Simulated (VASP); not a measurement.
InAs: relaxation of cell and atoms with PBEsol

Crystal: InAs.

```
In As
1.0
     0.00000    2.99690    2.99690
     2.99690    0.00000    2.99690
     2.99690    2.99690    0.00000
In As
1 1
Cartesian
  0.0000 0.0000 0.0000
  1.4985 1.4985 1.4985
```

```json
{
  "Program": "VASP 6.6.1",
  "Task": "relaxation of cell and atoms",
  "Functional": "PBEsol",
  "Potentials or basis": "VASP PAW PBE potentials, release 64 (In_d, As)",
  "Cutoff": "500 eV",
  "k mesh": "10 × 10 × 10",
  "Occupations": "gaussian, width 0.1 eV",
  "Spin": "no spin polarisation",
  "Target pressure": "1e-06 GPa",
  "Dipole correction": "no",
  "Further INCAR settings": "ALGO = Normal; EDIFF = 1e-07; IBRION = 2; EDIFFG = -0.004; NSW = 70; ISIF = 3"
}
```

* Relaxed volume: 28.24 Å³/atom
* Relaxed cell: a = 4.307 Å, b = 4.307 Å, c = 4.307 Å, α = 60.00°, β = 60.00°, γ = 60.00°
* Space group after relaxing (to 0.1 Å): F-43m (No. 216)
* Energy change on relaxing (the run minimises the enthalpy): -11.8 meV/atom
* Ionic steps: 3
* Pressure after relaxing: 0.0 GPa
* Band gap on the k mesh: zero (filled and empty bands touch)

The path:
```
step  energy change (eV)  largest force (eV/Å)  pressure (GPa)  volume (Å³)
   1              0.0000                0.0000            2.99        53.83
   2             -0.0182                0.0000           -1.26        57.85
   3             -0.0236                0.0000            0.01        56.48
```

Final structure:
```cif
data_structure
_symmetry_space_group_name_H-M 'P 1'
_symmetry_Int_Tables_number 1
_cell_length_a 4.3067
_cell_length_b 4.3067
_cell_length_c 4.3067
_cell_angle_alpha 60.000
_cell_angle_beta 60.000
_cell_angle_gamma 60.000
_cell_volume 56.48
loop_
_atom_site_label
_atom_site_type_symbol
_atom_site_fract_x
_atom_site_fract_y
_atom_site_fract_z
_atom_site_occupancy
In1 In 0.00000 0.00000 0.00000 1
As1 As 0.25000 0.25000 0.25000 1
```

Levels at points of the mesh, in eV from the Fermi level:
```
           k point  band 5  band 6  band 7  band 8  band 9  band 10  band 11  band 12  band 13
(0.00, 0.00, 0.00)  -14.21  -11.80   -0.43   -0.04   -0.04    -0.04     3.80     3.80     3.80
(0.50, 0.00, 0.00)  -14.21  -10.38   -5.75   -1.01   -1.01     0.79     4.57     4.57     6.65
(0.50, 0.50, 0.00)  -14.19   -9.85   -5.83   -2.32   -2.32     1.43     1.93     8.90     9.03
```

Wall time 110 s on 1 thread of Intel Xeon 8481C, on a shared host, peak memory 0.2 GiB.

Caveat: the cell is relaxed towards a set pressure, so the run minimises the enthalpy, not the energy; semilocal functionals underestimate gaps, and a narrow one can read as zero; the PAW data sets were made with another functional, which shifts forces and pressure a little; spin-orbit coupling is left out, which moves the levels of the heavy elements. Zero-point motion and thermal expansion aren't in these numbers.
